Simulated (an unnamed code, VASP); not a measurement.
Ba: VASP beside the unnamed code

```xyz
1
Lattice="-2.5170 2.5170 2.5170 2.5170 -2.5170 2.5170 2.5170 2.5170 -2.5170" Properties=species:S:1:pos:R:3 pbc="T T T"
Ba    0.0000    0.0000    0.0000
```

Alike in both runs: task single point; functional BLYP; k mesh 14 × 14 × 14; occupations fermi-dirac, width 0.1 eV; no spin polarisation.

```csv
,VASP,unnamed code
version,VASP 6.6.1,unnamed code
potentials or method,"VASP PAW PBE potentials, release 64 (Ba_sv)","plane waves (420 eV) with PAW, scalar-relativistic"
plane-wave cutoff (eV),520,420
valence electrons in the cell,10,10
```

|  | VASP | unnamed code | unnamed code less VASP |
| --- | --- | --- | --- |
| pressure (GPa) | 0.4 | 0.4 | -0.05 |

VASP's potentials were made for PBE, not for BLYP. The functional is the same, so the differences come from potentials, cutoffs and numerics.

Neither program's run includes spin-orbit coupling.
